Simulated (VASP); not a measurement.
# MoS2 in VASP: single point with PBEsol+D3(BJ)

Aim: the single point of MoS2 with PBEsol+D3(BJ).

All numbers are computed with VASP 6.6.1; they aren't measurements. Logs are shortened: lines on timing, memory, paths and dates and some standing lists are left out, and cuts for length are marked.

## Step 1: The cell of the first run

The cell holds a sheet with vacuum, 3 atoms: a = 3.117 Å, b = 3.117 Å, c = 30.040 Å, α = 90.00°, β = 90.00°, γ = 120.00°.

## Step 2: Single point, PBEsol+D3(BJ)

INCAR

```
PREC = Accurate ; ENCUT = 400
EDIFF = 1E-6 ; ISMEAR = 0
SIGMA = 0.03 ; LREAL = False
LASPH = True ; NELM = 120
ALGO = Normal ; ISIF = 2
LWAVE = False ; LCHARG = False
LDIPOL = True ; IDIPOL = 3
DIPOL = 0.5 0.5 0.285 ; GGA = PS
IVDW = 12 ; NBANDS = 20
GGA_COMPAT = False ; NELMDL = -8
```

KPOINTS

```
regular mesh
0
Gamma
  12 12 1
```

POSCAR

```
MoS2
1.0
    3.1168881083      0.0000000000      0.0000000000
   -1.5584440542      2.6993042826      0.0000000000
    0.0000000000      0.0000000000     30.0399999981
S Mo
2 1
Direct
    0.6666666667      0.3333333333      0.2328845217
    0.6666666667      0.3333333333      0.3370222693
    0.3333333333      0.6666666667      0.2849533955
```

Potentials or basis: VASP PAW PBE potentials, release 64 (S, Mo_sv).

Run with:

```console
> cat potpaw_PBE.64/S/POTCAR potpaw_PBE.64/Mo_sv/POTCAR > POTCAR
> mpirun -np 1 vasp_std > vasp.out
```

OUTCAR:

```text
PREC = Accurate
   ENCUT = 400
   EDIFF = 1E-6
   ISMEAR = 0
   LREAL = False
   LASPH = True
   NELM = 120
   ISIF = 2
   GGA = PS
   IVDW = 12
   NELMDL = -8
 IVDW          = 12

 ion  position               nearest neighbor table
   1  0.667  0.333  0.233-   3 2.38   3 2.38   3 2.38
   2  0.667  0.333  0.337-   3 2.38   3 2.38   3 2.38
   3  0.333  0.667  0.285-   1 2.38   2 2.38   1 2.38   2 2.38   1 2.38   2 2.38

  LATTYP: Found a hexagonal cell.
 ALAT       =     3.1168881083
 C/A-ratio  =     9.6378178986

  Lattice vectors:

 A1 = (   3.1168881083,   0.0000000000,   0.0000000000)
 A2 = (  -1.5584440542,   2.6993042826,   0.0000000000)
 A3 = (   0.0000000000,   0.0000000000,  30.0399999981)

Analysis of symmetry for initial positions (statically):
=====================================================================
 Subroutine PRICEL returns:
 Original cell was already a primitive cell.

 Routine SETGRP: Setting up the symmetry group for a
 hexagonal supercell.

 Subroutine GETGRP returns: Found 12 space group operations
 (whereof  6 operations were pure point group operations)
 out of a pool of 24 trial point group operations.

The static configuration has the point symmetry C_3v.
 The point group associated with its full space group is D_3h.

Analysis of symmetry for dynamics (positions and initial velocities):
=====================================================================
 Subroutine PRICEL returns:
 Original cell was already a primitive cell.

 Routine SETGRP: Setting up the symmetry group for a
 hexagonal supercell.

 Subroutine GETGRP returns: Found 12 space group operations
 (whereof  6 operations were pure point group operations)
 out of a pool of 24 trial point group operations.

The dynamic configuration has the point symmetry C_3v.
 The point group associated with its full space group is D_3h.

 Subroutine INISYM returns: Found 12 space group operations
 (whereof  6 operations are pure point group operations),
 and found     1 'primitive' translations

----------------------------------------------------------------------------------------

                                     Primitive cell

  volume of cell :     252.7394

  direct lattice vectors                    reciprocal lattice vectors
     3.116888108  0.000000000  0.000000000     0.320832820  0.185232915  0.000000000
    -1.558444054  2.699304283  0.000000000     0.000000000  0.370465829  0.000000000
     0.000000000  0.000000000 30.039999998     0.000000000  0.000000000  0.033288948

  length of vectors
[... 85 lines left out ...]
   ISYM   =      2    0-nonsym 1-usesym 2-fastsym
   POTIM  = 0.5000    time-step for ionic-motion
   TEBEG  =    0.0;   TEEND  =   0.0 temperature during run
   PSTRESS=    0.0 pullay stress
   NELECT =      26.0000    total number of electrons
   NUPDOWN=      -1.0000    fix difference up-down
   EMIN   =  10.00;   EMAX   =-10.00  energy-range for DOS
   EFERMI =   0.00;   METHOD = LEGACY
   ISMEAR =     0;   SIGMA  =   0.03  broadening in eV -4-tet -1-fermi 0-gaus
   EFERMI_NEDOS =   21; number of points for ismear=-14 and -15
   IALGO  =     38    algorithm
   IMIX   =      4    mixing-type and parameters
     AMIX     =   0.40;   BMIX     =  1.00
     AMIX_MAG =   1.60;   BMIX_MAG =  1.00
  volume/ion in A,a.u.               =      84.25       568.52
  Fermi-wavevector in a.u.,A,eV,Ry     =   0.767082  1.449574  8.005863  0.588414
  Thomas-Fermi vector in A             =   1.867561
   LORBIT       =      0    0 simple, 1 ext, 2 COOP (PROOUT), +10 PAW based schemes
   GGA     = PS    functional components
   LHFCALC =     F    Hartree Fock is set to
   AEXX    =    0.0000 exact exchange contribution
   IVDW    =    12    specifies the selected vdW correction
   LEPSILON=     F    determine dielectric tensor
   LRPA    =     F    only Hartree local field effects (RPA)
 non-spin polarized calculation
 Gauss-broadening in eV      SIGMA  =   0.03
  energy-cutoff  :      400.00
  volume of cell :      252.74
 maximum number of plane-waves:      4627
   NGX = 11   NGY = 11   NGZ = 97

 dipolmoment           0.000000      0.000000     -0.000006 electrons x Angstroem

 number of electron      26.0000002 magnetization

 dipolmoment           0.000000      0.000000      0.000003 electrons x Angstroem

 Free energy of the ion-electron system (eV)
  ---------------------------------------------------
  ext. energy  EPLUGINS =         0.00000000
  ---------------------------------------------------
  free energy    TOTEN  =       -23.41711071 eV

  energy without entropy =      -23.41711071  energy(sigma->0) =      -23.41711071

 E-fermi :  -2.8935     XC(G=0):  -2.6211

 val. band max:       -3.2269222883   @ k =   0.3333   0.3333   0.0000
 cond. band min:      -1.3261094250   @ k =   0.3333   0.3333   0.0000
 fundamental gap:      1.9008128633
 Fermi energy:        -2.8935211243

 k-point     1 :       0.0000    0.0000    0.0000
  band No.  band energies     occupation
      1     -63.9056      2.00000
      2     -38.1392      2.00000
      3     -37.8427      2.00000
      4     -37.8427      2.00000
      5     -17.5325      2.00000
      6     -16.1748      2.00000
[... 426 lines left out ...]
     19       4.3902      0.00000
     20       6.4557      0.00000

------------------------ aborting loop because EDIFF is reached ----------------------------------------

 vacuum level on the upper side and lower side of the slab       (xc-potential included)        -0.007        -0.008

 Edisp (eV)   -0.74965

 E8    (eV) :    -0.4917

  FORCE on cell =-STRESS in cart. coord.  units (eV):
  Direction    XX          YY          ZZ          XY          YZ          ZX
  --------------------------------------------------------------------------------------
  -------------------------------------------------------------------------------------
  Total      -0.09266    -0.09266    -0.11337     0.00000     0.00000     0.00000
  in kB      -0.58742    -0.58742    -0.71870     0.00000     0.00000     0.00000
  external pressure =       -0.63 kB  Pullay stress =        0.00 kB

 VOLUME and BASIS-vectors are now :
 -----------------------------------------------------------------------------
  energy-cutoff  :      400.00
  volume of cell :      252.74
      direct lattice vectors                 reciprocal lattice vectors
     3.116888108  0.000000000  0.000000000     0.320832820  0.185232915  0.000000000
    -1.558444054  2.699304283  0.000000000     0.000000000  0.370465829  0.000000000
     0.000000000  0.000000000 30.039999998     0.000000000  0.000000000  0.033288948

 POSITION                                       TOTAL-FORCE (eV/Angst)
 -----------------------------------------------------------------------------------
      1.55844      0.89977      6.99585         0.000000      0.000000     -0.000652
      1.55844      0.89977     10.12415         0.000000     -0.000000      0.000652
     -0.00000      1.79954      8.56000        -0.000000      0.000000     -0.000000
 -----------------------------------------------------------------------------------
    total drift:                                0.000001     -0.000001      0.000044

  FREE ENERGIE OF THE ION-ELECTRON SYSTEM (eV)
  ---------------------------------------------------
  free  energy   TOTEN  =       -24.1667656747 eV

  energy  without entropy=      -24.1667656747  energy(sigma->0) =      -24.16676567

 vacuum level on the upper side and lower side of the slab         2.673         2.673
```

OSZICAR:

```text
N       E                     dE             d eps       ncg     rms          rms(c)
DAV:   1     0.133660490945E+03    0.13366E+03   -0.11818E+04  1064   0.800E+02
DAV:   2    -0.136496648455E+02   -0.14731E+03   -0.14286E+03  1092   0.197E+02
DAV:   3    -0.247197556685E+02   -0.11070E+02   -0.11020E+02  1056   0.501E+01
[... 18 lines left out ...]
DAV:  22    -0.234170951360E+02   -0.11579E-04   -0.23449E-07   748   0.159E-03    0.972E-04
DAV:  23    -0.234171041316E+02   -0.89956E-05   -0.29404E-07   692   0.179E-03    0.428E-04
DAV:  24    -0.234171086086E+02   -0.44770E-05   -0.13002E-07   700   0.944E-04    0.380E-04
DAV:  25    -0.234171099228E+02   -0.13142E-05   -0.14772E-08   564   0.403E-04    0.257E-04
DAV:  26    -0.234171107117E+02   -0.78894E-06   -0.81437E-09   516   0.301E-04
   1 F= -.24166766E+02 E0= -.24166766E+02  d E =-.540490E-57
```

stdout:

```text
POSCAR found type information on POSCAR S Mo
 POSCAR found :  2 types and       3 ions
 scaLAPACK will be used
 -----------------------------------------------------------------------------
|                                                                             |
|                                                                             |
|     You enforced a specific xc type in the INCAR file but a different       |
|     I HOPE YOU KNOW WHAT YOU ARE DOING!                                     |
|                                                                             |
 -----------------------------------------------------------------------------

 LDA part: xc-table for (Slater+PW92), standard interpolation
 POSCAR, INCAR and KPOINTS ok, starting setup
 FFT: planning ... GRIDC
 FFT: planning ... GRID_SOFT
 FFT: planning ... GRID
 WAVECAR not read
 entering main loop
```

Run time: 82 s. Hardware: 1 thread of Intel Xeon 8481C, shared host; peak memory 0.3 GiB.

Results:

| Quantity | Value |
| --- | --- |
| Free energy | -24.1668 eV |
| Band gap on the k mesh | 1.90 eV |
| Dispersion energy per atom | -0.250 eV |

Caveat: the PAW data sets were made with another functional, which shifts forces and pressure a little.
